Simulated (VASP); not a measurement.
# SiO2 (P1) in VASP: further runs, part 2 of 2

VASP 6.6.1. The steps go on from the part before.

### Step 4. Single point, PBE+D3(BJ)

INCAR reads:

```
ALGO = Normal
EDIFF = 1E-6
ENCUT = 520
GGA = PE
GGA_COMPAT = F
ISIF = 2
ISMEAR = -1
ISYM = -1
IVDW = 12
LASPH = T
LCHARG = F
LREAL = Auto
LWAVE = F
NBANDS = 63
NELM = 120
PREC = Accurate
SIGMA = 0.2241
```

KPOINTS reads:

```
explicit points
4
Reciprocal
  0.25000000   0.25000000   0.25000000 2
  0.25000000   0.25000000   0.75000000 2
  0.25000000   0.75000000   0.25000000 2
  0.25000000   0.75000000   0.75000000 2
```

POSCAR reads:

```
SiO2
1.0
    0.0000000000      0.0000000000      5.3265653958
    0.0000000000      8.6298617652      0.0000000000
   -7.3085432174     -4.3149308826     -2.6632826979
Si O
6 12
Direct
    0.0924687125      0.3406303582      0.6747697665
    0.7451715928      0.9846654656     -0.0097934702
    0.4226934677      0.6451256176      0.3428233131
    0.5782389140      0.3335153932      0.6424336370
    0.2359110373      0.0102534421     -0.0153826825
    0.9250340316      0.6667892814      0.3505813572
    0.7231783860      0.6335724532      0.4490645950
    0.3978207525      0.2921232768      0.7378939742
    0.0306760351      0.9251778433      0.0560567254
    0.8059308970      0.1957370382      0.5567916723
    0.4602217289      0.8812169631      0.9363655378
    0.1301704326      0.5544222587      0.2146468801
    0.1840345536      0.7950443236      0.4730132801
    0.8882449834      0.4535821406      0.7895290249
    0.5216515958      0.1604006119      0.0841297618
    0.3018369693      0.4091301258      0.5848043684
    0.9268664300      0.0179877425      0.8875849546
    0.6302140144      0.7149943101      0.2556924061
```

Potentials or basis: VASP PAW PBE potentials, release 64 (Si, O).

On the command line:

```console
cat potpaw_PBE.64/Si/POTCAR potpaw_PBE.64/O/POTCAR > POTCAR
mpirun -np 1 vasp_std > vasp.out
```

OUTCAR:

```text
EDIFF = 1E-6
   ENCUT = 520
   GGA = PE
   ISIF = 2
   ISMEAR = -1
   ISYM = -1
   IVDW = 12
   LASPH = T
   LREAL = Auto
   NELM = 120
   PREC = Accurate
 IVDW          = 12

 ion  position               nearest neighbor table
   1  0.092  0.341  0.675-  10 1.66   8 1.68  14 1.70  16 1.80   4 2.66   4 2.69
   2  0.745  0.985  0.990-  11 1.57  17 1.62   9 1.64  15 1.94   5 2.64   5 2.71
   3  0.423  0.645  0.343-  12 1.55   7 1.63  18 1.78  13 2.01   6 2.66   6 2.68
   4  0.578  0.334  0.642-   8 1.60  16 1.65  14 1.70  10 1.77   1 2.66   1 2.69
   5  0.236  0.010  0.985-  17 1.63  11 1.64  15 1.69   9 1.73   2 2.64   2 2.71
   6  0.925  0.667  0.351-  13 1.50   7 1.68  18 1.70  12 1.80   3 2.66   3 2.68
   7  0.723  0.634  0.449-   3 1.63   6 1.68
   8  0.398  0.292  0.738-   4 1.60   1 1.68
   9  0.031  0.925  0.056-   2 1.64   5 1.73  17 1.97
  10  0.806  0.196  0.557-   1 1.66   4 1.77
  11  0.460  0.881  0.936-   2 1.57   5 1.64
  12  0.130  0.554  0.215-   3 1.55   6 1.80
  13  0.184  0.795  0.473-   6 1.50   3 2.01
  14  0.888  0.454  0.790-   1 1.70   4 1.70
  15  0.522  0.160  0.084-   5 1.69   2 1.94
  16  0.302  0.409  0.585-   4 1.65   1 1.80
  17  0.927  0.018  0.888-   2 1.62   5 1.63   9 1.97
  18  0.630  0.715  0.256-   6 1.70   3 1.78

IMPORTANT INFORMATION: All symmetrisations will be switched off!
NOSYMM: (Re-)initialisation of all symmetry stuff for point group C_1.

----------------------------------------------------------------------------------------

                                     Primitive cell

  volume of cell :     335.9556

  direct lattice vectors                    reciprocal lattice vectors
     0.000000000  0.000000000  5.326565396    -0.068413087  0.000000000  0.187738238
     0.000000000  8.629861765  0.000000000    -0.068413087  0.115876711  0.000000000
    -7.308543217 -4.314930883 -2.663282698    -0.136826173  0.000000000  0.000000000

  length of vectors
     5.326565396  8.629861765  8.895308157     0.199814905  0.134565087  0.136826173

  position of ions in fractional coordinates (direct lattice)
     0.092468713  0.340630358  0.674769766
     0.745171593  0.984665466  0.990206530
     0.422693468  0.645125618  0.342823313
     0.578238914  0.333515393  0.642433637
     0.235911037  0.010253442  0.984617318
     0.925034032  0.666789281  0.350581357
[... 10 lines left out ...]
     0.926866430  0.017987742  0.887584955
     0.630214014  0.714994310  0.255692406

  ion indices of the primitive-cell ions
   primitive index   ion index
                 1           1
                 2           2
                 3           3
                 4           4
                 5           5
                 6           6
[... 10 lines left out ...]
                17          17
                18          18

----------------------------------------------------------------------------------------

 KPOINTS: explicit points

Read explicit list of k-points.

 Found      4 k-points:

 Following reciprocal coordinates:
            Coordinates               Weight
  0.250000  0.250000  0.250000      0.250000
  0.250000  0.250000  0.750000      0.250000
  0.250000  0.750000  0.250000      0.250000
  0.250000  0.750000  0.750000      0.250000
   k-points           NKPTS =      4   k-points in BZ     NKDIM =      4   number of bands    NBANDS=     63
   number of dos      NEDOS =    301   number of ions     NIONS =     18
   total plane-waves  NPLWV = 179200
   dimension x,y,z NGX =    40 NGY =   64 NGZ =   70
   dimension x,y,z NGXF=    80 NGYF=  128 NGZF=  140
   ions per type =               6  12
   NGX,Y,Z   is equivalent  to a cutoff of  12.48, 12.33, 13.08 a.u.
   NGXF,Y,Z  is equivalent  to a cutoff of  24.97, 24.66, 26.16 a.u.
 SYSTEM =  unknown system
   PREC   = accura    normal or accurate (medium, high low for compatibility)
   ISTART =      0    job   : 0-new  1-cont  2-samecut
   ICHARG =      2    charge: 1-file 2-atom 10-const
   ISPIN  =      1    spin polarized calculation?
   LNONCOLLINEAR =      F non collinear calculations
   LSORBIT =      F    spin-orbit coupling
   LASPH  =      T    aspherical Exc in radial PAW
   ENCUT  =  520.0 eV  38.22 Ry    6.18 a.u.   9.90 16.05 16.54*2*pi/ulx,y,z
   NELM   =    120;   NELMIN=  2; NELMDL= -5     # of ELM steps
   EDIFF  = 0.1E-05   stopping-criterion for ELM
   LREAL  =      T    real-space projection
   EDIFFG = 0.1E-04   stopping-criterion for IOM
   NSW    =      0    number of steps for IOM
   IBRION =     -1    ionic relax: 0-MD 1-quasi-New 2-CG
   NFREE  =      0    steps in history (QN), initial steepest desc. (CG)
   ISIF   =      2    stress and relaxation
   ISYM   =     -1    0-nonsym 1-usesym 2-fastsym
   POTIM  = 0.5000    time-step for ionic-motion
   TEBEG  =    0.0;   TEEND  =   0.0 temperature during run
   PSTRESS=    0.0 pullay stress
   NELECT =      96.0000    total number of electrons
   NUPDOWN=      -1.0000    fix difference up-down
   EMIN   =  10.00;   EMAX   =-10.00  energy-range for DOS
   EFERMI =   0.00;   METHOD = LEGACY
   ISMEAR =    -1;   SIGMA  =   0.22  broadening in eV -4-tet -1-fermi 0-gaus
   EFERMI_NEDOS =   21; number of points for ismear=-14 and -15
   IALGO  =     38    algorithm
   IMIX   =      4    mixing-type and parameters
     AMIX     =   0.40;   BMIX     =  1.00
     AMIX_MAG =   1.60;   BMIX_MAG =  1.00
  volume/ion in A,a.u.               =      18.66       125.95
  Fermi-wavevector in a.u.,A,eV,Ry     =   1.078296  2.037684 15.819792  1.162722
  Thomas-Fermi vector in A             =   2.214231
   LORBIT       =      0    0 simple, 1 ext, 2 COOP (PROOUT), +10 PAW based schemes
   GGA     = PE    functional components
   LHFCALC =     F    Hartree Fock is set to
   AEXX    =    0.0000 exact exchange contribution
   IVDW    =    12    specifies the selected vdW correction
   LEPSILON=     F    determine dielectric tensor
   LRPA    =     F    only Hartree local field effects (RPA)
 non-spin polarized calculation
  energy-cutoff  :      520.00
  volume of cell :      335.96
 maximum number of plane-waves:      9053
 NGX is ok and might be reduce to    40
   NGX = 19   NGY = 33   NGZ = 33

 number of electron      95.9999999 magnetization

 Free energy of the ion-electron system (eV)
  ---------------------------------------------------
  ext. energy  EPLUGINS =         0.00000000
  ---------------------------------------------------
  free energy    TOTEN  =      -122.53701636 eV

  energy without entropy =     -122.51407179  energy(sigma->0) =     -122.52554408

 E-fermi :   1.1072     XC(G=0):  -7.3343

 val. band max:       -0.2927536593   @ k =   0.2500   0.7500   0.7500
 cond. band min:       2.2974593076   @ k =   0.2500   0.2500   0.7500
 fundamental gap:      2.5902129669
 Fermi energy:         1.1071547936

 k-point     1 :       0.2500    0.2500    0.2500
  band No.  band energies     occupation
      1     -21.3448      2.00000
      2     -21.0134      2.00000
      3     -20.8647      2.00000
      4     -20.4974      2.00000
      5     -20.1331      2.00000
      6     -20.1182      2.00000
[... 52 lines left out ...]
     59       6.7016      0.00000
     60       6.7203      0.00000

 k-point     2 :       0.2500    0.2500    0.7500
  band No.  band energies     occupation
      1     -21.3450      2.00000
      2     -21.0137      2.00000
      3     -20.8641      2.00000
      4     -20.4973      2.00000
      5     -20.1292      2.00000
      6     -20.1221      2.00000
[... 52 lines left out ...]
     59       6.6018      0.00000
     60       6.7788      0.00000

 k-point     3 :       0.2500    0.7500    0.2500
  band No.  band energies     occupation
      1     -21.3449      2.00000
      2     -21.0135      2.00000
      3     -20.8644      2.00000
      4     -20.4974      2.00000
      5     -20.1324      2.00000
      6     -20.1188      2.00000
[... 52 lines left out ...]
     59       6.5851      0.00000
     60       6.7433      0.00000

 k-point     4 :       0.2500    0.7500    0.7500
  band No.  band energies     occupation
      1     -21.3449      2.00000
      2     -21.0136      2.00000
      3     -20.8643      2.00000
      4     -20.4974      2.00000
      5     -20.1309      2.00000
      6     -20.1204      2.00000
[... 52 lines left out ...]
     59       6.6018      0.00000
     60       6.7960      0.00000
 [bands above 60 left out]

------------------------ aborting loop because EDIFF is reached ----------------------------------------

 Edisp (eV)   -1.56860

 E8    (eV) :    -0.5045

  FORCE on cell =-STRESS in cart. coord.  units (eV):
  Direction    XX          YY          ZZ          XY          YZ          ZX
  --------------------------------------------------------------------------------------
  -------------------------------------------------------------------------------------
  Total      30.15057    31.41144   -55.36841     5.34524     4.86754    -8.91198
  in kB     143.78850   149.80164  -264.05276    25.49151    23.21338   -42.50136
  external pressure =        9.85 kB  Pullay stress =        0.00 kB

 VOLUME and BASIS-vectors are now :
 -----------------------------------------------------------------------------
  energy-cutoff  :      520.00
  volume of cell :      335.96
      direct lattice vectors                 reciprocal lattice vectors
     0.000000000  0.000000000  5.326565396    -0.068413087  0.000000000  0.187738238
     0.000000000  8.629861765  0.000000000    -0.068413087  0.115876711  0.000000000
    -7.308543217 -4.314930883 -2.663282698    -0.136826173  0.000000000  0.000000000

 POSITION                                       TOTAL-FORCE (eV/Angst)
 -----------------------------------------------------------------------------------
     -4.93158      0.02801     -1.30456         0.342902      0.508133      0.834570
     -7.23697      4.22485      1.33201        -1.438538      1.661950     -0.497349
     -2.50554      4.08809      1.33847        -0.996699      4.120638      2.110544
     -4.69525      0.10613      1.36904        -1.444925     -0.424984      2.675074
     -7.19612     -4.16007     -1.36572        -1.706458     -1.078831      0.210053
     -2.56224      4.24156      3.99356         3.792083      0.047229     -3.830728
[... 10 lines left out ...]
     -6.48695     -3.67464      2.57313         5.672485      7.407776      0.043064
     -1.86874      5.06701      2.67589         2.539597      1.661383     -0.541523
 -----------------------------------------------------------------------------------
    total drift:                                0.003247     -0.016506     -0.001174

  FREE ENERGIE OF THE ION-ELECTRON SYSTEM (eV)
  ---------------------------------------------------
  free  energy   TOTEN  =      -124.1056154195 eV

  energy  without entropy=     -124.0826708540  energy(sigma->0) =     -124.09414314
```

Wall time 2 min (1 thread of Intel Xeon Platinum 8559C (Emerald Rapids), shared host); peak memory 0.39 GiB.

Results:

```
Free energy                : -124.1056 eV
Pressure                   : 1.0 GPa
Largest force              : 9.330 eV/Å
Band gap on the k mesh     : 2.59 eV (least direct gap 2.60 eV)
Dispersion energy per atom : -0.087 eV
```

Forces on the atoms (eV/Å):
```
Si   0.343  0.508  0.835
Si  -1.439  1.662 -0.497
Si  -0.997  4.121  2.111
Si  -1.445 -0.425  2.675
Si  -1.706 -1.079  0.210
Si   3.792  0.047 -3.831
O   -3.629 -5.315 -0.290
O   -4.079 -6.503 -2.032
O   -5.620 -4.815  0.748
O    4.180 -1.485 -0.844
O    4.472 -5.837 -0.740
O    3.918 -3.175 -2.691
O   -5.703  2.394  5.240
O   -2.653  3.333  0.498
O   -1.469  2.760  0.223
O    3.823  4.738 -1.115
O    5.672  7.408  0.043
O    2.540  1.661 -0.542
```

Caveat: the stress differs along the axes, from -26 to 15 GPa; the atoms stand as in a frame of molecular dynamics; a shifted mesh leaves out Γ, where band edges can lie; forces of over 1 eV/Å act on the atoms, so gaps and moduli don't describe the material at rest. A k mesh can miss the band edges.

### Step 5. Summary

```csv
cell,gap on the mesh (eV),pressure (GPa),largest force (eV/Å)
"as given, atomic positions A",3.18,-20.1,5.07
"as given, atomic positions B",2.67,-1.2,10.29
"as given, atomic positions C",2.59,1.0,9.33
```

Alike in all rows: task single point; level PBE+D3(BJ); potentials or basis VASP PAW PBE potentials, release 64 (Si, O); no spin polarisation; k mesh 2 × 2 × 2, shifted; cutoff (eV) 520; smearing fermi-dirac 0.2241 eV.

Caveats: the atoms stand as in a frame of molecular dynamics; a shifted mesh leaves out Γ, where band edges can lie; forces of over 1 eV/Å act on the atoms, so gaps and moduli don't describe the material at rest; the stress differs along the axes, from -37 to -11 GPa (at least some runs); the stress differs along the axes, from -25 to 11 GPa (at least some runs); the stress differs along the axes, from -26 to 15 GPa (at least some runs).

Total energies depend on the potentials used, so only differences within one code and one set of settings carry meaning.
